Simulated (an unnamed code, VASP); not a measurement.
**WS2 in VASP and in the unnamed code**

```xyz
3
Lattice="3.1458 0.0000 0.0000 -1.5729 2.7243 0.0000 0.0000 0.0000 16.9534" Properties=species:S:1:pos:R:3 pbc="T T T"
W    -0.2000    1.6162    0.0000
S     1.5729    0.9081   15.3865
S     1.5729    0.9081    1.5669
```

Alike in both runs: task single point; functional PBEsol; k mesh 12 × 12 × 2; occupations gaussian, width 0.05 eV; no spin polarisation.

|  | VASP | unnamed code |
| --- | --- | --- |
| version | VASP 6.6.1 | unnamed code |
| potentials or method | VASP PAW PBE potentials, release 64 (W_sv, S) | scalar-relativistic, plane waves, PAW |
| plane-wave cutoff (eV) | 520 | 420 |
| valence electrons in the cell | 26 | 26 |

|  | VASP | unnamed code | unnamed code less VASP |
| --- | --- | --- | --- |
| gap on the k mesh at the Fermi level (eV) | 1.16 | 1.16 | -0.005 |
| least direct gap on the mesh (eV) | 1.53 | 1.52 | -0.002 |
| rms of the force components (eV/Å) | 2.593 | 2.589 | -0.0038 |

VASP's potentials were made for PBE, not for PBEsol. Atom by atom the forces differ by 0.010 eV/Å (rms over components). With one functional, cell and mesh, what is left measures potentials, basis and numerics.

Neither program's run includes spin-orbit coupling.

Time and hardware:

- unnamed code: 16 s of wall time on 2 threads of an Arm Neoverse V1, started by `dft run input.yaml --threads 2 --pin off --max-ram 5120MiB --backend cpu --events-out ev --progress --plain --runs-dir out`.

Each run was timed once on a shared host, so it is rough. A time includes anything else that the run computed. The unnamed code was a development build. These times show the scale of the cost.
